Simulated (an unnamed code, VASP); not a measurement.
# Rh: VASP beside the unnamed code

```
Rh
1.0
     2.31620    0.00000    0.00000
    -1.15810    2.51216    0.00000
     0.00000    0.00000    8.98496
Rh
4
Direct
  0.00000 0.00000 0.00000
  0.33333 0.66667 0.25000
  0.00000 0.00000 0.50000
  0.66667 0.33333 0.75000
```

Change from the starting cell: strain +e along x and -e along y -0.1100, strain +e along z and -e/2 along x and y +0.0367.

Alike in both runs: task single point; functional LDA; k mesh 18 × 18 × 6; occupations gaussian, width 0.15 eV; no spin polarisation.

|  | VASP | unnamed code |
| --- | --- | --- |
| version | VASP 6.6.1 | unnamed code |
| potentials or method | VASP PAW LDA potentials, release 64 (Rh_pv) | scalar-relativistic, plane waves, PAW |
| plane-wave cutoff (eV) | 520 | 420 |
| valence electrons in the cell | 60 | 68 |

|  | VASP | unnamed code | unnamed code less VASP |
| --- | --- | --- | --- |
| gap on the k mesh at the Fermi level (eV) | none | none | - |
| pressure (GPa) | 23.4 | 22.3 | -1.12 |
| traceless stress, the component that is largest in VASP (GPa) | 68.11 | 67.62 | -0.486 |
| rms of the force components (eV/Å) | 0.185 | 0.181 | -0.0038 |

The unnamed code warns that its potentials were made for another functional, while VASP's fit it. LDA's correlation is that of Perdew and Zunger in VASP and of Perdew and Wang (1992) in the unnamed code. Atom by atom the forces differ by 0.004 eV/Å (rms over components). A gap of «none» marks a metal or a gap that the smearing closes. VASP's potentials hold 60 valence electrons a cell and the unnamed code's 68, so a difference there can come from the potentials and not from the codes.

How long it took:

|  | VASP | unnamed code |
| --- | --- | --- |
| wall time | not given | 31 s |
| run on | 1 core | 2 threads |
| processor | Intel Xeon Platinum 8259CL (Skylake/Cascade Lake) | Arm Neoverse N1 |
| launch command | `mpirun -np 1 vasp_std > vasp.out` | `dft run input.yaml --threads 2 --pin off --max-ram 4096MiB --backend cpu --events-out ev --progress --plain --runs-dir out` |

Each run was timed once on a shared host, so it is rough. A run may also have computed things that aren't shown. The unnamed code was a development build. These times show the scale of the cost.
